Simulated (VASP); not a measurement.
# NaF (P6_3/mmc) in VASP: notebook

Runs on NaF. Level: PBE. Tasks: single point.

Program: VASP 6.6.1. These are calculated values, not measurements. Logs are shortened: lines on timing, memory, paths and dates and some standing lists are left out, and cuts for length are marked.

**1. The cell of the first run**

The structure is hexagonal, space group P6_3/mmc (No. 194). The conventional cell has a = 3.862 Å, b = 3.862 Å, c = 4.561 Å, α = 90.00°, β = 90.00°, γ = 120.00°. Within 2.9 Å of Na (site symmetry -6m2) lie 5 F at 2.23 to 2.28 Å. Within 2.9 Å of F (site symmetry -6m2) lie 5 Na at 2.23 to 2.28 Å.

**2. Single point, PBE (14.72 Å³/atom)**

INCAR

```
PREC = Accurate
ENCUT = 520
EDIFF = 1E-6
ISMEAR = 0
SIGMA = 0.01
LREAL = False
LASPH = True
NELM = 60
ALGO = Normal
ISIF = 2
LWAVE = False
LCHARG = False
GGA = PE
NBANDS = 22
```

KPOINTS

```
regular mesh
0
Gamma
  6 6 4
```

POSCAR

```
NaF
1.0
    3.8615381358      0.0000000000      0.0000000000
   -1.9307690679      3.3441901233      0.0000000000
    0.0000000000      0.0000000000      4.5605681378
Na F
2 2
Direct
    0.3333333333      0.6666666667     -0.0624981074
    0.6666666667      0.3333333333      0.4375018926
    0.3333333333      0.6666666667      0.4374981074
    0.6666666667      0.3333333333      0.9374981074
```

Potentials or basis: VASP PAW PBE potentials, release 64 (Na_pv, F).

Launch:

```
cat potpaw_PBE.64/Na_pv/POTCAR potpaw_PBE.64/F/POTCAR > POTCAR
mpirun -np 1 vasp_std > vasp.out
```

OUTCAR:

```text
PREC = Accurate
   ENCUT = 520
   EDIFF = 1E-6
   ISMEAR = 0
   LREAL = False
   LASPH = True
   NELM = 60
   ISIF = 2
   GGA = PE

 ion  position               nearest neighbor table
   1  0.333  0.667  0.938-   4 2.23   4 2.23   4 2.23   3 2.28   3 2.28
   2  0.667  0.333  0.438-   3 2.23   3 2.23   3 2.23   4 2.28   4 2.28
   3  0.333  0.667  0.437-   2 2.23   2 2.23   2 2.23   1 2.28   1 2.28
   4  0.667  0.333  0.937-   1 2.23   1 2.23   1 2.23   2 2.28   2 2.28

  LATTYP: Found a hexagonal cell.
 ALAT       =     3.8615381358
 C/A-ratio  =     1.1810237210

  Lattice vectors:

 A1 = (   3.8615381358,   0.0000000000,   0.0000000000)
 A2 = (  -1.9307690679,   3.3441901233,   0.0000000000)
 A3 = (   0.0000000000,   0.0000000000,   4.5605681378)

Analysis of symmetry for initial positions (statically):
=====================================================================
 Subroutine PRICEL returns:
 Original cell was already a primitive cell.

 Routine SETGRP: Setting up the symmetry group for a
 hexagonal supercell.

 Subroutine GETGRP returns: Found 24 space group operations
 (whereof  6 operations were pure point group operations)
 out of a pool of 24 trial point group operations.

The static configuration has the point symmetry C_3v.
 The point group associated with its full space group is D_6h.

Analysis of symmetry for dynamics (positions and initial velocities):
=====================================================================
 Subroutine PRICEL returns:
 Original cell was already a primitive cell.

 Routine SETGRP: Setting up the symmetry group for a
 hexagonal supercell.

 Subroutine GETGRP returns: Found 24 space group operations
 (whereof  6 operations were pure point group operations)
 out of a pool of 24 trial point group operations.

The dynamic configuration has the point symmetry C_3v.
 The point group associated with its full space group is D_6h.

 Subroutine INISYM returns: Found 24 space group operations
 (whereof  6 operations are pure point group operations),
 and found     1 'primitive' translations

----------------------------------------------------------------------------------------

                                     Primitive cell

  volume of cell :      58.8939

  direct lattice vectors                    reciprocal lattice vectors
     3.861538136  0.000000000  0.000000000     0.258964165  0.149513031  0.000000000
    -1.930769068  3.344190123  0.000000000     0.000000000  0.299026061  0.000000000
     0.000000000  0.000000000  4.560568138     0.000000000  0.000000000  0.219270926

  length of vectors
     3.861538136  3.861538136  4.560568138     0.299026061  0.299026061  0.219270926

  position of ions in fractional coordinates (direct lattice)
     0.333333333  0.666666667  0.937501893
     0.666666667  0.333333333  0.437501893
     0.333333333  0.666666667  0.437498107
     0.666666667  0.333333333  0.937498107

  ion indices of the primitive-cell ions
   primitive index   ion index
                 1           1
                 2           2
                 3           3
                 4           4

----------------------------------------------------------------------------------------

 KPOINTS: regular mesh

Automatic generation of k-mesh.
 Grid dimensions read from file:
 generate k-points for:    6    6    4

 Generating k-lattice:

  Cartesian coordinates                     Fractional coordinates (reciprocal lattice)
     0.043160694  0.024918838  0.000000000     0.166666667  0.000000000  0.000000000
     0.000000000  0.049837677  0.000000000     0.000000000  0.166666667  0.000000000
     0.000000000  0.000000000  0.054817732     0.000000000  0.000000000  0.250000000

  Length of vectors
     0.049837677  0.049837677  0.054817732

  Shift w.r.t. Gamma in fractional coordinates (k-lattice)
     0.000000000  0.000000000  0.000000000

 Subroutine IBZKPT returns following result:
 ===========================================

 Found     21 irreducible k-points:

 Following reciprocal coordinates:
            Coordinates               Weight
  0.000000  0.000000  0.000000      1.000000
  0.166667  0.000000  0.000000      6.000000
  0.333333  0.000000  0.000000      6.000000
  0.500000  0.000000  0.000000      3.000000
  0.166667  0.166667  0.000000      6.000000
  0.333333  0.166667  0.000000     12.000000
[... 13 lines left out ...]
  0.333333  0.166667  0.500000     12.000000
  0.333333  0.333333  0.500000      2.000000
   k-points           NKPTS =     21   k-points in BZ     NKDIM =     21   number of bands    NBANDS=     22
   number of dos      NEDOS =    301   number of ions     NIONS =      4
   total plane-waves  NPLWV =  32400
   dimension x,y,z NGX =    30 NGY =   30 NGZ =   36
   dimension x,y,z NGXF=    60 NGYF=   60 NGZF=   72
   ions per type =               2   2
   NGX,Y,Z   is equivalent  to a cutoff of  12.92, 12.92, 13.12 a.u.
   NGXF,Y,Z  is equivalent  to a cutoff of  25.83, 25.83, 26.25 a.u.
 SYSTEM =  unknown system
   PREC   = accura    normal or accurate (medium, high low for compatibility)
   ISTART =      0    job   : 0-new  1-cont  2-samecut
   ICHARG =      2    charge: 1-file 2-atom 10-const
   ISPIN  =      1    spin polarized calculation?
   LNONCOLLINEAR =      F non collinear calculations
   LSORBIT =      F    spin-orbit coupling
   LASPH  =      T    aspherical Exc in radial PAW
   ENCUT  =  520.0 eV  38.22 Ry    6.18 a.u.   7.18  7.18  8.48*2*pi/ulx,y,z
   NELM   =     60;   NELMIN=  2; NELMDL= -5     # of ELM steps
   EDIFF  = 0.1E-05   stopping-criterion for ELM
   LREAL  =      F    real-space projection
   EDIFFG = 0.1E-04   stopping-criterion for IOM
   NSW    =      0    number of steps for IOM
   IBRION =     -1    ionic relax: 0-MD 1-quasi-New 2-CG
   NFREE  =      0    steps in history (QN), initial steepest desc. (CG)
   ISIF   =      2    stress and relaxation
   ISYM   =      2    0-nonsym 1-usesym 2-fastsym
   POTIM  = 0.5000    time-step for ionic-motion
   TEBEG  =    0.0;   TEEND  =   0.0 temperature during run
   PSTRESS=    0.0 pullay stress
   NELECT =      28.0000    total number of electrons
   NUPDOWN=      -1.0000    fix difference up-down
   EMIN   =  10.00;   EMAX   =-10.00  energy-range for DOS
   EFERMI =   0.00;   METHOD = LEGACY
   ISMEAR =     0;   SIGMA  =   0.01  broadening in eV -4-tet -1-fermi 0-gaus
   EFERMI_NEDOS =   21; number of points for ismear=-14 and -15
   IALGO  =     38    algorithm
   IMIX   =      4    mixing-type and parameters
     AMIX     =   0.40;   BMIX     =  1.00
     AMIX_MAG =   1.60;   BMIX_MAG =  1.00
  volume/ion in A,a.u.               =      14.72        99.36
  Fermi-wavevector in a.u.,A,eV,Ry     =   1.277725  2.414550 22.212619  1.632581
  Thomas-Fermi vector in A             =   2.410308
   LORBIT       =      0    0 simple, 1 ext, 2 COOP (PROOUT), +10 PAW based schemes
   GGA     = PE    functional components
   LHFCALC =     F    Hartree Fock is set to
   AEXX    =    0.0000 exact exchange contribution
   IVDW    =     0    specifies the selected vdW correction
   LEPSILON=     F    determine dielectric tensor
   LRPA    =     F    only Hartree local field effects (RPA)
 non-spin polarized calculation
 Gauss-broadening in eV      SIGMA  =   0.01
  energy-cutoff  :      520.00
  volume of cell :       58.89
 maximum number of plane-waves:      1605
 NGX is ok and might be reduce to    30

 number of electron      27.9999959 magnetization

 Free energy of the ion-electron system (eV)
  ---------------------------------------------------
  ext. energy  EPLUGINS =         0.00000000
  ---------------------------------------------------
  free energy    TOTEN  =       -16.96365954 eV

  energy without entropy =      -16.96365954  energy(sigma->0) =      -16.96365954

 E-fermi :  -2.7361     XC(G=0):  -8.1608

 val. band max:       -2.7874398957   @ k =   0.0000   0.0000   0.0000
 cond. band min:       2.8939895923   @ k =   0.0000   0.0000   0.0000
 fundamental gap:      5.6814294879
 Fermi energy:        -2.7360643323

 k-point     1 :       0.0000    0.0000    0.0000
  band No.  band energies     occupation
      1     -21.9131      2.00000
      2     -21.8778      2.00000
      3     -21.8299      2.00000
      4     -21.8299      2.00000
      5     -21.7798      2.00000
      6     -21.7798      2.00000
[... 14 lines left out ...]
     21      15.4440      0.00000
     22      15.6966      0.00000

 k-point     2 :       0.1667    0.0000    0.0000
  band No.  band energies     occupation
      1     -22.1405      2.00000
      2     -22.0628      2.00000
      3     -21.8686      2.00000
      4     -21.8351      2.00000
      5     -21.7792      2.00000
      6     -21.7459      2.00000
[... 14 lines left out ...]
     21      14.6944      0.00000
     22      14.9245      0.00000

 k-point     3 :       0.3333    0.0000    0.0000
  band No.  band energies     occupation
      1     -22.3293      2.00000
      2     -22.2829      2.00000
      3     -21.8457      2.00000
      4     -21.8447      2.00000
      5     -21.7787      2.00000
      6     -21.7655      2.00000
[... 14 lines left out ...]
     21      13.3656      0.00000
     22      13.9334      0.00000

 k-point     4 :       0.5000    0.0000    0.0000
  band No.  band energies     occupation
      1     -22.3866      2.00000
      2     -22.3735      2.00000
      3     -21.8492      2.00000
      4     -21.8278      2.00000
      5     -21.7817      2.00000
      6     -21.7787      2.00000
[... 14 lines left out ...]
     21      12.9104      0.00000
     22      13.5865      0.00000

 k-point     5 :       0.1667    0.1667    0.0000
  band No.  band energies     occupation
      1     -22.2915      2.00000
      2     -22.2344      2.00000
      3     -21.8523      2.00000
      4     -21.8450      2.00000
      5     -21.7802      2.00000
      6     -21.7597      2.00000
[... 14 lines left out ...]
     21      13.9344      0.00000
     22      14.8159      0.00000

 k-point     6 :       0.3333    0.1667    0.0000
  band No.  band energies     occupation
      1     -22.3887      2.00000
      2     -22.3652      2.00000
      3     -21.8570      2.00000
      4     -21.8278      2.00000
      5     -21.7816      2.00000
      6     -21.7815      2.00000
[... 14 lines left out ...]
     21      13.3840      0.00000
     22      14.5898      0.00000

 k-point     7 :       0.3333    0.3333    0.0000
  band No.  band energies     occupation
      1     -22.4070      2.00000
      2     -22.4070      2.00000
      3     -21.8672      2.00000
      4     -21.8043      2.00000
      5     -21.8043      2.00000
      6     -21.7843      2.00000
[... 249 lines left out ...]
      6     -21.7615      2.00000
[... 14 lines left out ...]
     21      14.7872      0.00000
     22      14.7872      0.00000

 k-point    18 :       0.5000    0.0000    0.5000
  band No.  band energies     occupation
      1     -22.5752      2.00000
      2     -22.5752      2.00000
      3     -21.8136      2.00000
      4     -21.8136      2.00000
      5     -21.7549      2.00000
      6     -21.7549      2.00000
[... 14 lines left out ...]
     21      14.4821      0.00000
     22      14.4821      0.00000

 k-point    19 :       0.1667    0.1667    0.5000
  band No.  band energies     occupation
      1     -22.4895      2.00000
      2     -22.4895      2.00000
      3     -21.8124      2.00000
      4     -21.8124      2.00000
      5     -21.7644      2.00000
      6     -21.7644      2.00000
[... 14 lines left out ...]
     21      15.9291      0.00000
     22      15.9291      0.00000

 k-point    20 :       0.3333    0.1667    0.5000
  band No.  band energies     occupation
      1     -22.5735      2.00000
      2     -22.5735      2.00000
      3     -21.8191      2.00000
      4     -21.8191      2.00000
      5     -21.7526      2.00000
      6     -21.7526      2.00000
[... 14 lines left out ...]
     21      16.0666      0.00000
     22      16.0666      0.00000

 k-point    21 :       0.3333    0.3333    0.5000
  band No.  band energies     occupation
      1     -22.5975      2.00000
      2     -22.5975      2.00000
      3     -21.8254      2.00000
      4     -21.8254      2.00000
      5     -21.7481      2.00000
      6     -21.7481      2.00000
[... 14 lines left out ...]
     21      17.2244      0.00000
     22      17.2244      0.00000

------------------------ aborting loop because EDIFF is reached ----------------------------------------

  FORCE on cell =-STRESS in cart. coord.  units (eV):
  Direction    XX          YY          ZZ          XY          YZ          ZX
  --------------------------------------------------------------------------------------
  -------------------------------------------------------------------------------------
  Total        0.8976410      0.8976410      1.0226493      0.0000000      0.0000000     -0.0000000
  in kB       24.4198523     24.4198523     27.8206381      0.0000000      0.0000000     -0.0000000
  external PRESSURE =      25.5534476 kB  Pullay stress =       0.0000000 kB

 VOLUME and BASIS-vectors are now :
 -----------------------------------------------------------------------------
  energy-cutoff  :      520.00
  volume of cell :       58.89
      direct lattice vectors                 reciprocal lattice vectors
     3.861538136  0.000000000  0.000000000     0.258964165  0.149513031  0.000000000
    -1.930769068  3.344190123  0.000000000     0.000000000  0.299026061  0.000000000
     0.000000000  0.000000000  4.560568138     0.000000000  0.000000000  0.219270926

 POSITION                                       TOTAL-FORCE (eV/Angst)
 -----------------------------------------------------------------------------------
     -0.00000      2.22946      4.27554         0.000000     -0.000000     -0.000000
      1.93077      1.11473      1.99526        -0.000000      0.000000     -0.000000
     -0.00000      2.22946      1.99524        -0.000000      0.000000      0.000000
      1.93077      1.11473      4.27552         0.000000     -0.000000     -0.000000
 -----------------------------------------------------------------------------------
    total drift:                               -0.000000      0.000000      0.062587

  FREE ENERGIE OF THE ION-ELECTRON SYSTEM (eV)
  ---------------------------------------------------
  free  energy   TOTEN  =       -16.9636595367 eV

  energy  without entropy=      -16.9636595367  energy(sigma->0) =      -16.96365954
```

Run time: 11 s. Hardware: 1 thread of Intel Xeon 6975P-C (Granite Rapids), shared host; peak memory 0.18 GiB.

What came out:

```
Free energy            : -16.9637 eV
Pressure               : 2.6 GPa
Band gap on the k mesh : 5.68 eV
```

Stress tensor (GPa, compression positive):
```
2.44 0.00 0.00
0.00 2.44 0.00
0.00 0.00 2.78
```

Caveat: the structure was generated, so it needn't be the stable form of NaF.

**3. Single point, PBE (15.19 Å³/atom)**

This run uses another cell than the first one, of 15.19 Å³/atom.

INCAR

```
  PREC = Accurate
  ENCUT = 520
  EDIFF = 1E-6
  ISMEAR = 0
  SIGMA = 0.01
  LREAL = F
  LASPH = T
  NELM = 80
  ALGO = Normal
  ISIF = 2
  LWAVE = F
  LCHARG = F
  GGA = PE
  NBANDS = 22
```

KPOINTS is that of step 2.

POSCAR

```
NaF
1.0
    3.9021888930      0.0000000000      0.0000000000
   -1.9510944465      3.3793947117      0.0000000000
    0.0000000000      0.0000000000      4.6085776463
Na F
2 2
Direct
    0.3333333333      0.6666666667     -0.0624981074
    0.6666666667      0.3333333333      0.4375018926
    0.3333333333      0.6666666667      0.4374981074
    0.6666666667      0.3333333333      0.9374981074
```

Potentials or basis: VASP PAW PBE potentials, release 64 (Na_pv, F).

Launch:

```
cat potpaw_PBE.64/Na_pv/POTCAR potpaw_PBE.64/F/POTCAR > POTCAR
mpirun -np 1 vasp_std > vasp.out
```

Wall time 13 s (1 thread of Intel Xeon 6975P-C (Granite Rapids), shared host); peak memory 0.17 GiB.

The run converged. Its results:

* Free energy: -16.9876 eV
* Pressure: 1.1 GPa
* Band gap on the k mesh: 5.58 eV

Stress tensor (GPa, compression positive):
```
1.10 0.00 0.00
0.00 1.10 0.00
0.00 0.00 1.24
```

Levels at points of the mesh, in eV from the valence-band top:
| k point | band 12 | band 13 | band 14 | band 15 | band 16 | band 17 |
| --- | --- | --- | --- | --- | --- | --- |
| (0.00, 0.00, 0.00) | -0.28 | -0.28 | 0.00 | 5.58 | 12.62 | 12.74 |
| (0.50, 0.00, 0.00) | -0.60 | -0.35 | -0.17 | 8.73 | 10.18 | 12.76 |
| (0.00, 0.00, 0.50) | -0.43 | -0.43 | -0.43 | 7.84 | 7.84 | 16.24 |
| (0.50, 0.00, 0.50) | -0.46 | -0.25 | -0.25 | 9.77 | 9.77 | 12.19 |

Caveat: the structure was generated, so it needn't be the stable form of NaF.
